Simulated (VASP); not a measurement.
# InSe2 (P1) in VASP: notebook

InSe2 is run at these levels: PBE; tasks: single point.

Everything below comes from runs of VASP 6.6.1. Logs are shortened: lines on timing, memory, paths and dates and some standing lists are left out, and cuts for length are marked.

## (1) The cell of the first run

The typed cell holds 6 atoms: a = 3.928 Å, b = 3.861 Å, c = 9.694 Å, α = 89.60°, β = 88.79°, γ = 91.52°.

## (2) Single point, PBE

INCAR reads:

```
PREC = Accurate
ENCUT = 520
EDIFF = 1E-7
ISMEAR = 0
SIGMA = 0.1
LREAL = F
LASPH = T
NELM = 60
ALGO = Normal
ISIF = 2
LWAVE = F
LCHARG = F
GGA = PE
NBANDS = 34
```

KPOINTS reads:

```
Automatic mesh
0
Gamma
  1 1 1
```

POSCAR reads:

```
InSe2
1.0
    3.9270757533     -0.0518420432      0.0414956638
   -0.0518420432      3.8601552368      0.0138576913
    0.1025565645      0.0342492945      9.6935395270
In Se
2 4
Direct
    0.0207369997      0.5039957392      0.7064070105
    0.5041949102      0.0298992359      0.2829245330
   -0.0061395236      0.5209272203      0.3768776956
    0.4822992083      0.0548078754      0.6293459235
   -0.0215138425     -0.0364804405      0.0043115832
    0.4989402611      0.4646776662     -0.0147760375
```

Potentials or basis: VASP PAW PBE potentials, release 64 (In_d, Se).

The run is started by

```
cat potpaw_PBE.64/In_d/POTCAR potpaw_PBE.64/Se/POTCAR > POTCAR
mpirun -np 1 vasp_gam > vasp.out
```

OUTCAR:

```text
PREC = Accurate
   ENCUT = 520
   EDIFF = 1E-7
   ISMEAR = 0
   LREAL = F
   LASPH = T
   NELM = 60
   ISIF = 2
   GGA = PE

 ion  position               nearest neighbor table
   1  0.021  0.504  0.706-   4 2.64   4 2.82   4 2.84   4 3.14   3 3.20   6 3.33   6 3.36   5 3.40

   2  0.504  0.030  0.283-   3 2.83   3 2.90   3 2.93   3 2.94   5 3.26   6 3.33   4 3.36
   3  0.994  0.521  0.377-   2 2.83   2 2.90   2 2.93   2 2.94   1 3.20
   4  0.482  0.055  0.629-   1 2.64   1 2.82   1 2.84   1 3.14   2 3.36
   5  0.978  0.964  0.004-   6 2.67   6 2.74   6 2.78   2 3.26   1 3.40
   6  0.499  0.465  0.985-   5 2.67   5 2.74   5 2.78   1 3.33   2 3.33   1 3.36

  LATTYP: Found a triclinic cell.
 ALAT       =     3.8605282132
 B/A-ratio  =     3.2211323283
 C/A-ratio  =     1.0173833521
 COS(alpha) =     0.0000624505
 COS(beta)  =     0.0265869203
 COS(gamma) =     0.6263410111

  Lattice vectors:

 A1 = (   0.0518420432,  -3.8601552368,  -0.0138576913)
 A2 = (   0.0011275219,  -7.7545597681,  -9.7212549096)
 A3 = (   3.9270757533,  -0.0518420432,   0.0414956638)

Analysis of symmetry for initial positions (statically):
=====================================================================
 Subroutine PRICEL returns:
 Original cell was already a primitive cell.

 Routine SETGRP: Setting up the symmetry group for a
 triclinic supercell.

 Subroutine GETGRP returns: Found  1 space group operations
 (whereof  1 operations were pure point group operations)
 out of a pool of  2 trial point group operations.

The static configuration has the point symmetry C_1 .

Analysis of symmetry for dynamics (positions and initial velocities):
=====================================================================
 Subroutine PRICEL returns:
 Original cell was already a primitive cell.

 Routine SETGRP: Setting up the symmetry group for a
 triclinic supercell.

 Subroutine GETGRP returns: Found  1 space group operations
 (whereof  1 operations were pure point group operations)
 out of a pool of  2 trial point group operations.

The dynamic configuration has the point symmetry C_1 .

 Subroutine INISYM returns: Found  1 space group operations
 (whereof  1 operations are pure point group operations),
 and found     1 'primitive' translations

----------------------------------------------------------------------------------------

                                     Primitive cell

  volume of cell :     146.9011

  direct lattice vectors                    reciprocal lattice vectors
     3.927075753 -0.051842043  0.041495664     0.254716292  0.003430568 -0.002706991
    -0.051842043  3.860155237  0.013857691     0.003430568  0.259106429 -0.000951772
     0.102556565  0.034249294  9.693539527    -0.001095282 -0.000385099  0.103174441

  length of vectors
     3.927637134  3.860528213  9.694142532     0.254753776  0.259130886  0.103180973

  position of ions in fractional coordinates (direct lattice)
     0.020737000  0.503995739  0.706407011
     0.504194910  0.029899236  0.282924533
     0.993860476  0.520927220  0.376877696
     0.482299208  0.054807875  0.629345923
     0.978486158  0.963519560  0.004311583
     0.498940261  0.464677666  0.985223963

  ion indices of the primitive-cell ions
   primitive index   ion index
                 1           1
                 2           2
                 3           3
                 4           4
                 5           5
                 6           6

----------------------------------------------------------------------------------------

 KPOINTS: Automatic mesh

Automatic generation of k-mesh.
 Grid dimensions read from file:
 generate k-points for:    1    1    1

 Generating k-lattice:

  Cartesian coordinates                     Fractional coordinates (reciprocal lattice)
     0.254716292  0.003430568 -0.002706991     1.000000000  0.000000000  0.000000000
     0.003430568  0.259106429 -0.000951772    -0.000000000  1.000000000 -0.000000000
    -0.001095282 -0.000385099  0.103174441     0.000000000 -0.000000000  1.000000000

  Length of vectors
     0.254753776  0.259130886  0.103180973

  Shift w.r.t. Gamma in fractional coordinates (k-lattice)
     0.000000000  0.000000000  0.000000000

 Subroutine IBZKPT returns following result:
 ===========================================

 Found      1 irreducible k-points:

 Following reciprocal coordinates:
            Coordinates               Weight
  0.000000  0.000000  0.000000      1.000000
   k-points           NKPTS =      1   k-points in BZ     NKDIM =      1   number of bands    NBANDS=     34
   number of dos      NEDOS =    301   number of ions     NIONS =      6
   total plane-waves  NPLWV =  64800
   dimension x,y,z NGX =    30 NGY =   30 NGZ =   72
   dimension x,y,z NGXF=    60 NGYF=   60 NGZF=  144
   ions per type =               2   4
   NGX,Y,Z   is equivalent  to a cutoff of  12.70, 12.92, 12.35 a.u.
   NGXF,Y,Z  is equivalent  to a cutoff of  25.40, 25.84, 24.69 a.u.
 SYSTEM =  unknown system
   PREC   = accura    normal or accurate (medium, high low for compatibility)
   ISTART =      0    job   : 0-new  1-cont  2-samecut
   ICHARG =      2    charge: 1-file 2-atom 10-const
   ISPIN  =      1    spin polarized calculation?
   LNONCOLLINEAR =      F non collinear calculations
   LSORBIT =      F    spin-orbit coupling
   LASPH  =      T    aspherical Exc in radial PAW
   ENCUT  =  520.0 eV  38.22 Ry    6.18 a.u.   7.30  7.18 18.02*2*pi/ulx,y,z
   NELM   =     60;   NELMIN=  2; NELMDL= -5     # of ELM steps
   EDIFF  = 0.1E-06   stopping-criterion for ELM
   LREAL  =      F    real-space projection
   EDIFFG = 0.1E-05   stopping-criterion for IOM
   NSW    =      0    number of steps for IOM
   IBRION =     -1    ionic relax: 0-MD 1-quasi-New 2-CG
   NFREE  =      0    steps in history (QN), initial steepest desc. (CG)
   ISIF   =      2    stress and relaxation
   ISYM   =      2    0-nonsym 1-usesym 2-fastsym
   POTIM  = 0.5000    time-step for ionic-motion
   TEBEG  =    0.0;   TEEND  =   0.0 temperature during run
   PSTRESS=    0.0 pullay stress
   NELECT =      50.0000    total number of electrons
   NUPDOWN=      -1.0000    fix difference up-down
   EMIN   =  10.00;   EMAX   =-10.00  energy-range for DOS
   EFERMI =   0.00;   METHOD = LEGACY
   ISMEAR =     0;   SIGMA  =   0.10  broadening in eV -4-tet -1-fermi 0-gaus
   EFERMI_NEDOS =   21; number of points for ismear=-14 and -15
   IALGO  =     38    algorithm
   IMIX   =      4    mixing-type and parameters
     AMIX     =   0.40;   BMIX     =  1.00
     AMIX_MAG =   1.60;   BMIX_MAG =  1.00
  volume/ion in A,a.u.               =      24.48       165.22
  Fermi-wavevector in a.u.,A,eV,Ry     =   1.143027  2.160008 17.776160  1.306511
  Thomas-Fermi vector in A             =   2.279723
   LORBIT       =      0    0 simple, 1 ext, 2 COOP (PROOUT), +10 PAW based schemes
   GGA     = PE    functional components
   LHFCALC =     F    Hartree Fock is set to
   AEXX    =    0.0000 exact exchange contribution
   IVDW    =     0    specifies the selected vdW correction
   LEPSILON=     F    determine dielectric tensor
   LRPA    =     F    only Hartree local field effects (RPA)
 non-spin polarized calculation
 Gauss-broadening in eV      SIGMA  =   0.10
  energy-cutoff  :      520.00
  volume of cell :      146.90
 maximum number of plane-waves:      1982
 NGX is ok and might be reduce to    30
   NGX = 15   NGY = 15   NGZ = 37

 number of electron      49.9999996 magnetization

 Free energy of the ion-electron system (eV)
  ---------------------------------------------------
  ext. energy  EPLUGINS =         0.00000000
  ---------------------------------------------------
  free energy    TOTEN  =       -12.91731722 eV

  energy without entropy =      -12.90867032  energy(sigma->0) =      -12.91299377

 E-fermi :   5.1967     XC(G=0):  -9.7114

 val. band max:        5.0363838658   @ k =   0.0000   0.0000   0.0000
 cond. band min:       5.3569303636   @ k =   0.0000   0.0000   0.0000
 fundamental gap:      0.3205464978
 Fermi energy:         5.1966571148

 k-point     1 :       0.0000    0.0000    0.0000
  band No.  band energies     occupation
      1     -11.9821      2.00000
      2      -8.6397      2.00000
      3      -8.5614      2.00000
      4      -8.5086      2.00000
      5      -8.5065      2.00000
      6      -8.4973      2.00000
[... 26 lines left out ...]
     33      10.8590      0.00000
     34      11.3201      0.00000

------------------------ aborting loop because EDIFF is reached ----------------------------------------

  FORCE on cell =-STRESS in cart. coord.  units (eV):
  Direction    XX          YY          ZZ          XY          YZ          ZX
  --------------------------------------------------------------------------------------
  -------------------------------------------------------------------------------------
  Total       22.4910764     20.0450804      1.8397466      2.2424999      1.2125427     -0.7604196
  in kB      245.2990697    218.6217984     20.0652082     24.4578396     13.2246044     -8.2935215
  external PRESSURE =     161.3286921 kB  Pullay stress =       0.0000000 kB

 VOLUME and BASIS-vectors are now :
 -----------------------------------------------------------------------------
  energy-cutoff  :      520.00
  volume of cell :      146.90
      direct lattice vectors                 reciprocal lattice vectors
     3.927075753 -0.051842043  0.041495664     0.254716292  0.003430568 -0.002706991
    -0.051842043  3.860155237  0.013857691     0.003430568  0.259106429 -0.000951772
     0.102556565  0.034249294  9.693539527    -0.001095282 -0.000385099  0.103174441

 POSITION                                       TOTAL-FORCE (eV/Angst)
 -----------------------------------------------------------------------------------
      0.12775      1.96862      6.85543        -1.117698      1.385568     -2.641073
      2.00748      0.09897      2.76388        -0.177803     -0.128777      2.938763
      3.91461      1.97224      3.70174         0.081438      0.253640      0.006889
      1.95573      0.20812      6.12136         1.233008     -1.468611     -0.333294
      3.79308      3.66876      0.09575         0.432687      0.095049      0.152828
      2.03633      1.80161      9.57745        -0.451633     -0.136870     -0.124113
 -----------------------------------------------------------------------------------
    total drift:                               -0.000608      0.000202     -0.000455

  FREE ENERGIE OF THE ION-ELECTRON SYSTEM (eV)
  ---------------------------------------------------
  free  energy   TOTEN  =       -12.9173172222 eV

  energy  without entropy=      -12.9086703212  energy(sigma->0) =      -12.91299377
```

Wall time 9.4 s (1 thread of Intel Xeon 6975P-C (Granite Rapids), shared host); peak memory 0.22 GiB.

What came out:

```yaml
Free_energy: -12.9173 eV
Pressure: 16.1 GPa
Largest_force: 3.185 eV/Å
```

Forces in eV/Å, atoms in the order of the input:
```
In  -1.118  1.386 -2.641
In  -0.178 -0.129  2.939
Se   0.081  0.254  0.007
Se   1.233 -1.469 -0.333
Se   0.433  0.095  0.153
Se  -0.452 -0.137 -0.124
```

Caveat: the k points lie up to 1.63 Å⁻¹ apart; spin-orbit coupling is left out, which moves the levels of the heavy elements; forces of over 1 eV/Å act on the atoms, so gaps and moduli don't describe the material at rest.

## (3) Single point, PBE

INCAR reads:

```
SYSTEM = InSe2
ALGO = Normal
EDIFF = 1E-6
ENCUT = 520
GGA = PE
ISIF = 2
ISMEAR = 0
LASPH = .TRUE.
LCHARG = .FALSE.
LREAL = .FALSE.
LWAVE = .FALSE.
NBANDS = 34
NELM = 100
PREC = Accurate
SIGMA = 0.1
```

KPOINTS reads:

```
k-points
0
G
  2 2 1
  0 0 0
```

POSCAR is that of step 2.

Potentials or basis: VASP PAW PBE potentials, release 64 (In_d, Se).

The run is started by

```
cat potpaw_PBE.64/In_d/POTCAR potpaw_PBE.64/Se/POTCAR > POTCAR
mpirun -np 1 vasp_std > vasp.out
```

OUTCAR:

```text
SYSTEM = InSe2
   EDIFF = 1E-6
   ENCUT = 520
   GGA = PE
   ISIF = 2
   ISMEAR = 0
   LASPH = .TRUE.
   LREAL = .FALSE.
   NELM = 100
   PREC = Accurate

 ion  position               nearest neighbor table
   1  0.021  0.504  0.706-   4 2.64   4 2.82   4 2.84   4 3.14   3 3.20   6 3.33   6 3.36   5 3.40

   2  0.504  0.030  0.283-   3 2.83   3 2.90   3 2.93   3 2.94   5 3.26   6 3.33   4 3.36
   3  0.994  0.521  0.377-   2 2.83   2 2.90   2 2.93   2 2.94   1 3.20
   4  0.482  0.055  0.629-   1 2.64   1 2.82   1 2.84   1 3.14   2 3.36
   5  0.978  0.964  0.004-   6 2.67   6 2.74   6 2.78   2 3.26   1 3.40
   6  0.499  0.465  0.985-   5 2.67   5 2.74   5 2.78   1 3.33   2 3.33   1 3.36

  LATTYP: Found a triclinic cell.
 ALAT       =     3.8605282132
 B/A-ratio  =     3.2211323283
 C/A-ratio  =     1.0173833521
 COS(alpha) =     0.0000624505
 COS(beta)  =     0.0265869203
 COS(gamma) =     0.6263410111

  Lattice vectors:

 A1 = (   0.0518420432,  -3.8601552368,  -0.0138576913)
 A2 = (   0.0011275219,  -7.7545597681,  -9.7212549096)
 A3 = (   3.9270757533,  -0.0518420432,   0.0414956638)

Analysis of symmetry for initial positions (statically):
=====================================================================
 Subroutine PRICEL returns:
 Original cell was already a primitive cell.

 Routine SETGRP: Setting up the symmetry group for a
 triclinic supercell.

 Subroutine GETGRP returns: Found  1 space group operations
 (whereof  1 operations were pure point group operations)
 out of a pool of  2 trial point group operations.

The static configuration has the point symmetry C_1 .

Analysis of symmetry for dynamics (positions and initial velocities):
=====================================================================
 Subroutine PRICEL returns:
[... 114 lines left out ...]
   IMIX   =      4    mixing-type and parameters
     AMIX     =   0.40;   BMIX     =  1.00
     AMIX_MAG =   1.60;   BMIX_MAG =  1.00
  volume/ion in A,a.u.               =      24.48       165.22
  Fermi-wavevector in a.u.,A,eV,Ry     =   1.143027  2.160008 17.776160  1.306511
  Thomas-Fermi vector in A             =   2.279723
   LORBIT       =      0    0 simple, 1 ext, 2 COOP (PROOUT), +10 PAW based schemes
   GGA     = PE    functional components
   LHFCALC =     F    Hartree Fock is set to
   AEXX    =    0.0000 exact exchange contribution
   IVDW    =     0    specifies the selected vdW correction
   LEPSILON=     F    determine dielectric tensor
   LRPA    =     F    only Hartree local field effects (RPA)
 non-spin polarized calculation
 Gauss-broadening in eV      SIGMA  =   0.10
  energy-cutoff  :      520.00
  volume of cell :      146.90
 maximum number of plane-waves:      3963
 NGX is ok and might be reduce to    30
   NGX = 15   NGY = 15   NGZ = 37

 number of electron      49.9999996 magnetization

 Free energy of the ion-electron system (eV)
  ---------------------------------------------------
  ext. energy  EPLUGINS =         0.00000000
  ---------------------------------------------------
  free energy    TOTEN  =       -19.70213476 eV

  energy without entropy =      -19.63557700  energy(sigma->0) =      -19.66885588

 E-fermi :   4.1402     XC(G=0):  -9.8332

 val. band max:        4.1342865586   @ k =   0.5000  -0.0000   0.0000
 cond. band min:       4.1859944247   @ k =   0.5000  -0.0000   0.0000
 fundamental gap:      0.0517078662
 Fermi energy:         4.1401610692

 k-point     1 :       0.0000    0.0000    0.0000
  band No.  band energies     occupation
      1      -9.9346      2.00000
      2      -9.5929      2.00000
      3      -9.5121      2.00000
      4      -9.4535      2.00000
      5      -9.4251      2.00000
      6      -9.3997      2.00000
[... 137 lines left out ...]
     33      11.5244      0.00000
     34      11.6670      0.00000

------------------------ aborting loop because EDIFF is reached ----------------------------------------

  FORCE on cell =-STRESS in cart. coord.  units (eV):
  Direction    XX          YY          ZZ          XY          YZ          ZX
  --------------------------------------------------------------------------------------
  -------------------------------------------------------------------------------------
  Total        5.2396418      2.9202802     -2.2207339     -0.0413326      0.6767993     -0.3748026
  in kB       57.1461873     31.8500545    -24.2204481     -0.4507939      7.3815163     -4.0877874
  external PRESSURE =      21.5919313 kB  Pullay stress =       0.0000000 kB

 VOLUME and BASIS-vectors are now :
 -----------------------------------------------------------------------------
  energy-cutoff  :      520.00
  volume of cell :      146.90
      direct lattice vectors                 reciprocal lattice vectors
     3.927075753 -0.051842043  0.041495664     0.254716292  0.003430568 -0.002706991
    -0.051842043  3.860155237  0.013857691     0.003430568  0.259106429 -0.000951772
     0.102556565  0.034249294  9.693539527    -0.001095282 -0.000385099  0.103174441

 POSITION                                       TOTAL-FORCE (eV/Angst)
 -----------------------------------------------------------------------------------
      0.12775      1.96862      6.85543        -0.448974      0.532703      0.124969
      2.00748      0.09897      2.76388        -0.065211      0.001740      0.053384
      3.91461      1.97224      3.70174         0.057772      0.062970     -0.156569
      1.95573      0.20812      6.12136         0.476270     -0.525290     -0.157358
      3.79308      3.66876      0.09575         0.290953     -0.335165     -0.143557
      2.03633      1.80161      9.57745        -0.310810      0.263043      0.279131
 -----------------------------------------------------------------------------------
    total drift:                               -0.000555      0.000208     -0.000552

  FREE ENERGIE OF THE ION-ELECTRON SYSTEM (eV)
  ---------------------------------------------------
  free  energy   TOTEN  =       -19.7021347570 eV

  energy  without entropy=      -19.6355769971  energy(sigma->0) =      -19.66885588
```

OSZICAR:

```text
N       E                     dE             d eps       ncg     rms          rms(c)
DAV:   1     0.457491078785E+03    0.45749E+03   -0.22409E+04   272   0.160E+03
DAV:   2     0.419848656086E+02   -0.41551E+03   -0.39562E+03   280   0.393E+02
DAV:   3    -0.170019469081E+02   -0.58987E+02   -0.56306E+02   358   0.151E+02
[... 11 lines left out ...]
DAV:  15    -0.197021482684E+02    0.11809E-02   -0.59809E-04   312   0.120E-01    0.414E-02
DAV:  16    -0.197021407792E+02    0.74892E-05   -0.10896E-04   352   0.492E-02    0.222E-02
DAV:  17    -0.197021375568E+02    0.32224E-05   -0.29522E-05   304   0.263E-02    0.162E-02
DAV:  18    -0.197021350733E+02    0.24834E-05   -0.55022E-06   244   0.121E-02    0.817E-03
DAV:  19    -0.197021347570E+02    0.31638E-06   -0.81418E-07   138   0.569E-03
   1 F= -.19702135E+02 E0= -.19668856E+02  d E =-.665578E-01
```

stdout:

```text
POSCAR found type information on POSCAR InSe
 POSCAR found :  2 types and       6 ions
 scaLAPACK will be used
 LDA part: xc-table for (Slater+PW92), standard interpolation
 POSCAR, INCAR and KPOINTS ok, starting setup
 FFT: planning ... GRIDC
 FFT: planning ... GRID_SOFT
 FFT: planning ... GRID
 WAVECAR not read
 entering main loop
```

Run time: 18 s. Hardware: 1 thread of Intel Xeon 6975P-C (Granite Rapids), shared host; peak memory 0.24 GiB.

What came out:

```
Free energy            : -19.7021 eV
Pressure               : 2.2 GPa
Largest force          : 0.726 eV/Å
Band gap on the k mesh : zero (bands 25 and 26 overlap by 1.03 eV)
```

Forces in eV/Å, atoms in the order of the input:
```
In  -0.449  0.533  0.125
In  -0.065  0.002  0.053
Se   0.058  0.063 -0.157
Se   0.476 -0.525 -0.157
Se   0.291 -0.335 -0.144
Se  -0.311  0.263  0.279
```

Caveat: the k points lie up to 0.81 Å⁻¹ apart, too coarse for converged energies and pressures of a metal; spin-orbit coupling is left out, which moves the levels of the heavy elements.
